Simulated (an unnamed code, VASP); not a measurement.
## Pt: VASP beside the unnamed code

The input INCAR:

```
ALGO     = Fast           # electronic algorithm
EDIFF    = 1E-7           # SCF threshold, eV
ENCUT    = 520            # plane-wave cutoff, eV
GGA      = PS             # functional
ISIF     = 2              # what is computed and relaxed
ISMEAR   = 0              # smearing method
LASPH    = T              # aspherical terms in the spheres
LCHARG   = F              # write CHGCAR
LREAL    = F              # projectors in reciprocal space
LWAVE    = F              # write WAVECAR
NBANDS   = 11             # bands
NELM     = 80             # most SCF steps
PREC     = Accurate       # precision mode
SIGMA    = 0.15           # smearing width, eV
```

Contents of KPOINTS:

```
k-points
0
Gamma
  22 22 22
```

File POSCAR:

```
Pt
1.0
   -1.6238255000      1.6238255000      1.5842200000
    1.6238255000     -1.6238255000      1.5842200000
    1.5446145000      1.5446145000     -1.5842200000
Pt
1
Direct
    0.0000000000      0.0000000000      0.0000000000
```

Input for the unnamed code:

```yaml
crystal:
  lattice:
    - [-1.6238255, 1.6238255, 1.58422]
    - [1.6238255, -1.6238255, 1.58422]
    - [1.5446145, 1.5446145, -1.58422]
  atoms:
    - { symbol: Pt, position: [0.0, 0.0, 0.0] }
basis:
  ecutwfc: 420
kpoints:
  mp_grid: { grid: [22, 22, 22] }
hamiltonian:
  xc: pbesol
scf:
  occupations: { method: gaussian, width: 0.15 }
output:
  forces: true
  stress: true
  eigenvalues: true
  write_density: true
  write_potential: true
  elf: true
  volumetric_format: npy
```

Change from the starting cell: strain -0.0500 x Voigt [0, 0, 0, 0, 0, 1], atoms carried along.

Alike in both runs: task single point; functional PBEsol; k mesh 22 × 22 × 22; occupations gaussian, width 0.15 eV; no spin polarisation.

```csv
,VASP,unnamed code
version,VASP 6.6.1,unnamed code
potentials or method,"VASP PAW PBE potentials, release 64 (Pt)","scalar-relativistic, plane waves, PAW"
plane-wave cutoff (eV),520,420
valence electrons in the cell,10,18
```

VASP gave:

| Property | Result |
| --- | --- |
| gap on the k mesh at the Fermi level (eV) | none |
| pressure (GPa) | -10.4 |
| traceless stress, the component that is largest in VASP (GPa) | 7.10 |

Problem. Which values does the unnamed code return?

Solution. gap on the k mesh at the Fermi level (eV): none; pressure (GPa): -10.1; traceless stress, the component that is largest in VASP (GPa): 7.14.

VASP's potentials were made for PBE, not for PBEsol. A gap of «none» marks a metal or a gap that the smearing closes. VASP's potentials hold 10 valence electrons a cell and the unnamed code's 18, so a difference there can come from the potentials and not from the codes.

Neither program's run includes spin-orbit coupling.

Run times:

|  | VASP | unnamed code |
| --- | --- | --- |
| wall time | not given | 22 s |
| run on | 1 core | 1 thread |
| processor | AMD EPYC 9R45 (Zen 5) | Intel Xeon Platinum 8259CL (Skylake/Cascade Lake) |
| launch command | `mpirun -np 1 vasp_std > vasp.out` | `dft run input.yaml --threads 1 --pin off --max-ram 2560MiB --backend cpu --events-out ev --progress --plain --runs-dir out` |

Each time is that of a single run on a host shared with other jobs, which can slow it. A run may also have computed things that aren't shown. The unnamed code was a development build. These times show the scale of the cost.
